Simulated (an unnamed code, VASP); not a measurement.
# Two plane-wave programs on MgZn4O

The input INCAR:

```
SYSTEM = MgZn4O
PREC     = Accurate       ! precision mode
ENCUT    = 600            ! plane-wave cutoff, eV
EDIFF    = 1E-6           ! SCF threshold, eV
ISMEAR   = 0              ! smearing method
SIGMA    = 0.2            ! smearing width, eV
LREAL    = .False.        ! projectors in reciprocal space
LASPH    = .True.         ! aspherical terms in the spheres
NELM     = 100            ! most SCF steps
ALGO     = Normal         ! electronic algorithm
ISIF     = 3              ! what is computed and relaxed
LWAVE    = .False.        ! write WAVECAR
LCHARG   = .False.        ! write CHGCAR
GGA      = PE             ! functional
IBRION   = 2              ! ionic algorithm
NSW      = 36             ! ionic steps
EDIFFG   = -0.08          ! ionic threshold
```

KPOINTS

```
regular mesh
0
Gamma
  4 4 4
  0 0 0
```

Contents of POSCAR:

```
MgZn4O
1.0
    0.0000000000      3.3678364300      3.3678364300
    3.3678364300      0.0000000000      3.3678364300
    3.3678364300      3.3678364300      0.0000000000
Mg Zn O
1 4 1
Direct
    0.0000000000      0.0000000000      0.0000000000
    0.3759208700      0.3759208700      0.8722373800
    0.8722373800      0.3759208700      0.3759208700
    0.3759208700      0.3759208700      0.3759208700
    0.3759208700      0.8722373800      0.3759208700
    0.7500000000      0.7500000000      0.7500000000
```

Input for the unnamed code:

```yaml
crystal:
  lattice:
    - [0.0, 3.36783643, 3.36783643]
    - [3.36783643, 0.0, 3.36783643]
    - [3.36783643, 3.36783643, 0.0]
  atoms:
    - { symbol: Mg, position: [0.0, 0.0, 0.0] }
    - { symbol: Zn, position: [0.37592087, 0.37592087, 0.87223738] }
    - { symbol: Zn, position: [0.87223738, 0.37592087, 0.37592087] }
    - { symbol: Zn, position: [0.37592087, 0.37592087, 0.37592087] }
    - { symbol: Zn, position: [0.37592087, 0.87223738, 0.37592087] }
    - { symbol: O, position: [0.75, 0.75, 0.75] }
basis:
  ecutwfc: 420
kpoints:
  mp_grid: { grid: [4, 4, 4] }
hamiltonian:
  xc: pbe
scf:
  occupations: { method: gaussian, width: 0.2 }
  lower_state_search: "off"
output:
  forces: true
  stress: true
  eigenvalues: true
relax:
  adjacent_minimum: "off"
  f_tol: 0.08
  max_steps: 16
  cell: { stress_tol: 0.8 }
```

Change from the starting cell: species swapped into the TmCdCu4 type (F-43m, No. 216).

Alike in both runs: task relaxation of cell and atoms; functional PBE; k mesh 4 × 4 × 4; occupations gaussian, width 0.2 eV; no spin polarisation.

|  | VASP | unnamed code |
| --- | --- | --- |
| version | VASP 6.6.1 | unnamed code |
| potentials or method | VASP PAW PBE potentials, release 64 (Mg, Zn, O), cutoff 600 eV | scalar-relativistic, plane waves, PAW |
| valence electrons in the cell | 56 | 64 |

|  | VASP | unnamed code | unnamed code less VASP |
| --- | --- | --- | --- |
| gap on the k mesh at the Fermi level, each at its own relaxed structure (eV) | none | none | - |
| relaxed volume (Å³/atom) | 15.80 | 15.73 | -0.069 |
| relaxed cell length with the largest relative difference (Å) | 5.118 | 5.111 | -0.0075 |

A gap of «none» marks a metal or a gap that the smearing closes. VASP's potentials hold 56 valence electrons a cell and the unnamed code's 64, so a difference there can come from the potentials and not from the codes.

The k mesh is coarse, so the values compare programs but aren't converged. Noted on VASP's run: the volume moved by over 15 %.

How long it took:

|  | unnamed code | VASP |
| --- | --- | --- |
| wall time | 45 s | not given |
| run on | 1 thread | 1 core |
| processor | Intel Xeon at 2.5 GHz (Skylake/Cascade Lake) | AMD EPYC 7R43 (Zen 3) |
| launch command | `dft run input.yaml --threads 1 --pin off --max-ram 2560MiB --backend cpu --events-out ev --progress --plain --runs-dir out` | `mpirun -np 1 vasp_std > vasp.out` |

Each run was timed once on a shared host, so it is rough. The unnamed code's time covers its whole relaxation, of 7 steps. The unnamed code was a development build.
